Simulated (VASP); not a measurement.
Here is a VASP 6.6.1 calculation.

Contents of INCAR:

```
SYSTEM = GaAs
PREC     = Accurate       ! precision mode
ENCUT    = 500            ! plane-wave cutoff, eV
EDIFF    = 1E-6           ! SCF threshold, eV
ISMEAR   = 0              ! smearing method
SIGMA    = 0.01           ! smearing width, eV
LREAL    = .False.        ! projectors in reciprocal space
LASPH    = .True.         ! aspherical terms in the spheres
NELM     = 120            ! most SCF steps
ALGO     = Normal         ! electronic algorithm
ISIF     = 2              ! what is computed and relaxed
LWAVE    = .False.        ! write WAVECAR
LCHARG   = .False.        ! write CHGCAR
NBANDS   = 16             ! bands
GGA_COMPAT= .False.
```

Contents of KPOINTS:

```
Automatic mesh
0
Gamma
  8 8 8
  0 0 0
```

POSCAR

```
GaAs
1.0
    0.0000000000      2.8330831934      2.8330831934
    2.8330831934      0.0000000000      2.8330831934
    2.8330831934      2.8330831934      0.0000000000
Ga As
1 1
Direct
    0.0000000000      0.0000000000      0.0000000000
    0.2500000000      0.2500000000      0.2500000000
```

Potentials or basis: VASP PAW LDA potentials, release 64 (Ga_d, As).

The run is started by

```bash
$ cat potpaw_LDA.64/Ga_d/POTCAR potpaw_LDA.64/As/POTCAR > POTCAR
$ mpirun -np 1 vasp_std > vasp.out
```

Task: Estimate the band gap on the k mesh.

Result: 0.28 eV.

Task: Predict the pressure.

Result: -2.1 GPa.

Caveat: semilocal functionals underestimate gaps, and a narrow one can read as zero.

Run time: the LDA single point behind this (2 atoms in its input) needed 33 s on one MPI rank of Intel Xeon 8481C. The host was shared, so the time is rough.
